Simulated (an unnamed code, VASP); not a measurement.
Two plane-wave programs on BaPb26S27

```
CELL_PARAMETERS angstrom
0.00000 8.89725 8.89725
8.89725 0.00000 8.89725
8.89725 8.89725 0.00000
ATOMIC_POSITIONS crystal
Ba 0.00000 0.00000 0.00000
Pb 0.00000 0.00000 0.33466
Pb 0.00000 0.00000 0.66534
Pb 0.00000 0.33466 0.00000
Pb 0.00014 0.33329 0.33329
Pb 0.00000 0.33466 0.66534
Pb 0.00000 0.66534 0.00000
Pb 0.00000 0.66534 0.33466
Pb 0.99986 0.66671 0.66671
Pb 0.33466 0.00000 0.00000
Pb 0.33329 0.00014 0.33329
Pb 0.33466 0.00000 0.66534
Pb 0.33329 0.33329 0.00014
Pb 0.33329 0.33329 0.33329
Pb 0.33436 0.33436 0.66564
Pb 0.33466 0.66534 0.00000
Pb 0.33436 0.66564 0.33436
Pb 0.33436 0.66564 0.66564
Pb 0.66534 0.00000 0.00000
Pb 0.66534 0.00000 0.33466
Pb 0.66671 0.99986 0.66671
Pb 0.66534 0.33466 0.00000
Pb 0.66564 0.33436 0.33436
Pb 0.66564 0.33436 0.66564
Pb 0.66671 0.66671 0.99986
Pb 0.66564 0.66564 0.33436
Pb 0.66671 0.66671 0.66671
S 0.16683 0.16683 0.16683
S 0.16683 0.16683 0.49952
S 0.17105 0.17105 0.82895
S 0.16683 0.49952 0.16683
S 0.16598 0.50000 0.50000
S 0.16598 0.50000 0.83402
S 0.17105 0.82895 0.17105
S 0.16598 0.83402 0.50000
S 0.17105 0.82895 0.82895
S 0.49952 0.16683 0.16683
S 0.50000 0.16598 0.50000
S 0.50000 0.16598 0.83402
S 0.50000 0.50000 0.16598
S 0.50000 0.50000 0.50000
S 0.50000 0.50000 0.83402
S 0.50000 0.83402 0.16598
S 0.50000 0.83402 0.50000
S 0.50048 0.83317 0.83317
S 0.82895 0.17105 0.17105
S 0.83402 0.16598 0.50000
S 0.82895 0.17105 0.82895
S 0.83402 0.50000 0.16598
S 0.83402 0.50000 0.50000
S 0.83317 0.50048 0.83317
S 0.82895 0.82895 0.17105
S 0.83317 0.83317 0.50048
S 0.83317 0.83317 0.83317
```

Alike in both runs: functional PBE; k mesh 2 × 2 × 2; occupations fermi-dirac, width 0.01 eV; no spin polarisation.

The unnamed code relaxed the structure, and its values are those at the end. VASP's run is a single point on that final structure, the one shown.

|  | VASP | unnamed code |
| --- | --- | --- |
| version | VASP 6.6.1 | unnamed code |
| potentials or method | VASP PAW PBE potentials, release 64 (Ba_sv, Pb_d, S) | plane-wave PAW, scalar-relativistic |
| plane-wave cutoff (eV) | 520 | 420 |
| valence electrons in the cell | 536 | 536 |

|  | VASP | unnamed code | unnamed code less VASP |
| --- | --- | --- | --- |
| gap on the k mesh at the Fermi level (eV) | 0.52 | 0.51 | -0.008 |
| pressure (GPa) | 2.7 | 2.7 | 0.00 |
| rms of the force components (eV/Å) | 0.017 | 0.005 | -0.0120 |

The unnamed code's warnings: stress scf threshold loose.

Spin-orbit coupling is off throughout.

How long it took:

|  | unnamed code | VASP |
| --- | --- | --- |
| wall time | 113 s | not given |
| run on | 4 threads | 1 MPI rank |
| processor | Arm Neoverse V2 | AMD EPYC 7R13 (Zen 3) |
| GPUs | none | 1 NVIDIA H100 GPU |
| launch command | `dft run input.yaml --threads 4 --pin off --max-ram 8192MiB --backend cpu --events-out ev --progress --plain --runs-dir out` | `mpirun -np 1 vasp_std > vasp.out` |

Each time is that of a single run on a host shared with other jobs, which can slow it. The unnamed code's time covers its whole relaxation, of 3 steps. The unnamed code was a development build.
